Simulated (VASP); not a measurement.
# MoS2 in VASP: single point with PBE+D3(BJ)

Aim: the single point of MoS2 with PBE+D3(BJ).

All numbers are computed with VASP 6.6.1; they aren't measurements. Logs are shortened: lines on timing, memory, paths and dates and some standing lists are left out, and cuts for length are marked.

### Step 1. The cell of the first run

The cell holds a slab with vacuum, 6 atoms: a = 3.135 Å, b = 3.135 Å, c = 23.938 Å, α = 90.00°, β = 90.00°, γ = 120.00°.

### Step 2. Single point, PBE+D3(BJ) (layers slid over each other)

INCAR

```
SYSTEM = MoS2
PREC = Accurate ; ENCUT = 400
EDIFF = 1E-6 ; ISMEAR = 0
SIGMA = 0.1 ; LREAL = .False.
LASPH = .True. ; NELM = 120
ALGO = Normal ; ISIF = 2
LWAVE = .False. ; LCHARG = .False.
LDIPOL = .True. ; IDIPOL = 3
DIPOL = 0.5 0.5 0.401 ; GGA = PE
IVDW = 12 ; NBANDS = 35
GGA_COMPAT = .False. ; NELMDL = -8
```

KPOINTS

```
regular mesh
0
Gamma
  12 12 1
  0 0 0
```

POSCAR

```
MoS2
1.0
    3.1348192572      0.0000000000      0.0000000000
   -1.5674096286      2.7148331130      0.0000000000
    0.0000000000      0.0000000000     23.9379458648
Mo S
2 4
Direct
    0.0000000000      0.0000000000      0.2552218349
    1.6666666667      0.3333333333      0.5459306940
    0.3333333333      0.6666666667      0.3224576150
    0.6666666667      0.3333333333      0.1879860547
    1.3333333333     -0.3333333333      0.6131664742
    1.0000000000      0.0000000000      0.4786949138
```

Potentials or basis: VASP PAW PBE potentials, release 64 (Mo_sv, S).

On the command line:

```bash
> cat potpaw_PBE.64/Mo_sv/POTCAR potpaw_PBE.64/S/POTCAR > POTCAR
> mpirun -np 1 vasp_std > vasp.out
```

OUTCAR:

```text
SYSTEM = MoS2
   PREC = Accurate
   ENCUT = 400
   EDIFF = 1E-6
   ISMEAR = 0
   LREAL = .False.
   LASPH = .True.
   NELM = 120
   ISIF = 2
   GGA = PE
   IVDW = 12
   NELMDL = -8
 IVDW          = 12

 ion  position               nearest neighbor table
   1  0.000  0.000  0.255-   3 2.42   3 2.42   3 2.42   4 2.42   4 2.42   4 2.42
   2  0.667  0.333  0.546-   5 2.42   6 2.42   5 2.42   6 2.42   6 2.42   5 2.42
   3  0.333  0.667  0.322-   1 2.42   1 2.42   1 2.42
   4  0.667  0.333  0.188-   1 2.42   1 2.42   1 2.42
   5  0.333  0.667  0.613-   2 2.42   2 2.42   2 2.42
   6  0.000  0.000  0.479-   2 2.42   2 2.42   2 2.42

  LATTYP: Found a hexagonal cell.
 ALAT       =     3.1348192572
 C/A-ratio  =     7.6361486583

  Lattice vectors:

 A1 = (   3.1348192572,   0.0000000000,   0.0000000000)
 A2 = (  -1.5674096286,   2.7148331130,   0.0000000000)
 A3 = (   0.0000000000,   0.0000000000,  23.9379458648)

Analysis of symmetry for initial positions (statically):
=====================================================================
 Subroutine PRICEL returns:
 Original cell was already a primitive cell.

 Routine SETGRP: Setting up the symmetry group for a
 hexagonal supercell.

 Subroutine GETGRP returns: Found  6 space group operations
 (whereof  6 operations were pure point group operations)
 out of a pool of 24 trial point group operations.

The static configuration has the point symmetry C_3v.

Analysis of symmetry for dynamics (positions and initial velocities):
=====================================================================
 Subroutine PRICEL returns:
 Original cell was already a primitive cell.

 Routine SETGRP: Setting up the symmetry group for a
 hexagonal supercell.

 Subroutine GETGRP returns: Found  6 space group operations
 (whereof  6 operations were pure point group operations)
 out of a pool of 24 trial point group operations.

The dynamic configuration has the point symmetry C_3v.

 Subroutine INISYM returns: Found  6 space group operations
 (whereof  6 operations are pure point group operations),
 and found     1 'primitive' translations

----------------------------------------------------------------------------------------

                                     Primitive cell

  volume of cell :     203.7242

  direct lattice vectors                    reciprocal lattice vectors
     3.134819257  0.000000000  0.000000000     0.318997658  0.184173383  0.000000000
    -1.567409629  2.714833113  0.000000000     0.000000000  0.368346767  0.000000000
     0.000000000  0.000000000 23.937945865     0.000000000  0.000000000  0.041774679
[... 98 lines left out ...]
   NUPDOWN=      -1.0000    fix difference up-down
   EMIN   =  10.00;   EMAX   =-10.00  energy-range for DOS
   EFERMI =   0.00;   METHOD = LEGACY
   ISMEAR =     0;   SIGMA  =   0.10  broadening in eV -4-tet -1-fermi 0-gaus
   EFERMI_NEDOS =   21; number of points for ismear=-14 and -15
   IALGO  =     38    algorithm
   IMIX   =      4    mixing-type and parameters
     AMIX     =   0.40;   BMIX     =  1.00
     AMIX_MAG =   1.60;   BMIX_MAG =  1.00
  volume/ion in A,a.u.               =      33.95       229.13
  Fermi-wavevector in a.u.,A,eV,Ry     =   1.038473  1.962429 14.672872  1.078426
  Thomas-Fermi vector in A             =   2.172959
   LORBIT       =      0    0 simple, 1 ext, 2 COOP (PROOUT), +10 PAW based schemes
   GGA     = PE    functional components
   LHFCALC =     F    Hartree Fock is set to
   AEXX    =    0.0000 exact exchange contribution
   IVDW    =    12    specifies the selected vdW correction
   LEPSILON=     F    determine dielectric tensor
   LRPA    =     F    only Hartree local field effects (RPA)
 non-spin polarized calculation
 Gauss-broadening in eV      SIGMA  =   0.10
  energy-cutoff  :      400.00
  volume of cell :      203.72
 maximum number of plane-waves:      3727
   NGX = 11   NGY = 11   NGZ = 79

 dipolmoment           0.000000      0.000000      0.000107 electrons x Angstroem

 number of electron      52.0000001 magnetization

 dipolmoment           0.000000      0.000000     -0.000067 electrons x Angstroem

 Free energy of the ion-electron system (eV)
  ---------------------------------------------------
  ext. energy  EPLUGINS =         0.00000000
  ---------------------------------------------------
  free energy    TOTEN  =       -41.99620829 eV

  energy without entropy =      -41.97830235  energy(sigma->0) =      -41.98725532

 E-fermi :   1.6470     XC(G=0):  -6.2059

 val. band max:        1.6383312470   @ k =   0.1667   0.1667   0.0000
 cond. band min:       1.6547552430   @ k =   0.2500   0.2500   0.0000
 fundamental gap:      0.0164239960
 Fermi energy:         1.6470283732

 k-point     1 :       0.0000    0.0000    0.0000
  band No.  band energies     occupation
      1     -60.1081      2.00000
      2     -60.1072      2.00000
      3     -34.1915      2.00000
      4     -34.1912      2.00000
      5     -34.0531      2.00000
      6     -34.0531      2.00000
[... 711 lines left out ...]
     34       5.0558      0.00000
     35       8.2465      0.00000

------------------------ aborting loop because EDIFF is reached ----------------------------------------

 vacuum level on the upper side and lower side of the slab       (xc-potential included)        -0.162        -0.160

 Edisp (eV)   -2.11775

 E8    (eV) :    -0.8871

  FORCE on cell =-STRESS in cart. coord.  units (eV):
  Direction    XX          YY          ZZ          XY          YZ          ZX
  --------------------------------------------------------------------------------------
  -------------------------------------------------------------------------------------
  Total      -0.41039    -0.41039    -1.06027    -0.00000     0.00000    -0.00000
  in kB      -3.22746    -3.22746    -8.33841    -0.00000     0.00000    -0.00000
  external pressure =       -4.93 kB  Pullay stress =        0.00 kB

 VOLUME and BASIS-vectors are now :
 -----------------------------------------------------------------------------
  energy-cutoff  :      400.00
  volume of cell :      203.72
      direct lattice vectors                 reciprocal lattice vectors
     3.134819257  0.000000000  0.000000000     0.318997658  0.184173383  0.000000000
    -1.567409629  2.714833113  0.000000000     0.000000000  0.368346767  0.000000000
     0.000000000  0.000000000 23.937945865     0.000000000  0.000000000  0.041774679

 POSITION                                       TOTAL-FORCE (eV/Angst)
 -----------------------------------------------------------------------------------
      0.00000      0.00000      6.10949         0.000000      0.000000      0.037908
      1.56741      0.90494     13.06846         0.000000      0.000000     -0.035575
     -0.00000      1.80989      7.71897        -0.000000     -0.000000      0.072972
      1.56741      0.90494      4.50000         0.000000      0.000000      0.025610
     -0.00000      1.80989     14.67795         0.000000      0.000000     -0.025833
      0.00000      0.00000     11.45897        -0.000000      0.000000     -0.075081
 -----------------------------------------------------------------------------------
    total drift:                               -0.000001     -0.000000      0.000200

  FREE ENERGIE OF THE ION-ELECTRON SYSTEM (eV)
  ---------------------------------------------------
  free  energy   TOTEN  =       -44.1139557606 eV

  energy  without entropy=      -44.0960498204  energy(sigma->0) =      -44.10500279

 vacuum level on the upper side and lower side of the slab         6.583         6.584
```

stdout:

```text
POSCAR found type information on POSCAR MoS
 POSCAR found :  2 types and       6 ions
 scaLAPACK will be used
 LDA part: xc-table for (Slater+PW92), standard interpolation
 POSCAR, INCAR and KPOINTS ok, starting setup
 FFT: planning ... GRIDC
 FFT: planning ... GRID_SOFT
 FFT: planning ... GRID
 WAVECAR not read
 entering main loop
```

It took 3.6 min on 1 thread of Intel Xeon 8481C, shared host; peak memory 0.28 GiB.

What came out:

* Free energy: -44.1140 eV
* Largest force: 0.075 eV/Å
* Band gap on the k mesh: zero (bands 26 and 27 overlap by 0.47 eV)
* Dispersion energy per atom: -0.353 eV

Forces in eV/Å, atoms in the order of the input:
```
Mo   0.000  0.000  0.038
Mo   0.000  0.000 -0.036
S    0.000  0.000  0.073
S    0.000  0.000  0.026
S    0.000  0.000 -0.026
S    0.000  0.000 -0.075
```

Levels at points of the mesh, in eV from the Fermi level:
| k point | band 23 | band 24 | band 25 | band 26 | band 27 | band 28 | band 29 | band 30 |
| --- | --- | --- | --- | --- | --- | --- | --- | --- |
| (0.00, 0.00, 0.00) | -0.83 | -0.83 | -0.83 | -0.83 | -0.04 | -0.04 | -0.03 | -0.03 |
| (0.50, 0.00, 0.00) | -2.27 | -2.22 | -1.48 | -1.46 | 1.31 | 1.31 | 1.88 | 1.92 |

Caveat: the cell differs from its parent crystal (layers slid over each other).
